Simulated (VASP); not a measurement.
Wanted: the native input for a VASP 6.6.1 run.

| Quantity | Value |
| --- | --- |
| Task | single point |
| Functional | PBEsol |
| Potentials or basis | VASP PAW PBE potentials, release 64 (Au) |
| Cutoff | 500 eV |
| k mesh | 9 × 9 × 4 |
| Occupations | gaussian, width 0.1 eV |
| Spin | no spin polarisation |
| Dipole correction | no |
| Further INCAR settings | ALGO = Normal; EDIFF = 1e-06; NBANDS = 18 |

The structure of Au lies in POSCAR:

```
Au
1.0
    2.8861660010      0.0000000000      0.0000000000
   -1.4430830005      2.4994930764      0.0000000000
    0.0000000000      0.0000000000      4.7131090797
Au
2
Direct
    0.3333333333      0.6666666667      0.2500000000
    0.6666666667      0.3333333333      0.7500000000
```

This isn't the form of Au at room conditions, which is fcc.

One way to write it, as run:

INCAR

```
ALGO = Normal
EDIFF = 1E-6
ENCUT = 500
GGA = PS
GGA_COMPAT = False
ISIF = 2
ISMEAR = 0
LASPH = True
LCHARG = False
LREAL = False
LWAVE = False
NBANDS = 18
NELM = 120
PREC = Accurate
SIGMA = 0.1
```

KPOINTS

```
k-points
0
Gamma
  9 9 4
```

Potentials or basis: VASP PAW PBE potentials, release 64 (Au).

The run is started by

```console
$ cat potpaw_PBE.64/Au/POTCAR > POTCAR
$ mpirun -np 1 vasp_std > vasp.out
```

It gave:

| Quantity | Value |
| --- | --- |
| Pressure | 0.0 GPa |
| Band gap on the k mesh | zero (bands 11 and 12 overlap by 6.89 eV) |

Caveat: the PAW data sets were made with another functional, which shifts forces and pressure a little; spin-orbit coupling is left out, which moves the levels of the heavy elements.

Wall time 11 s on 1 thread of Intel Xeon 8481C, with other jobs on the host, peak memory 0.16 GiB.
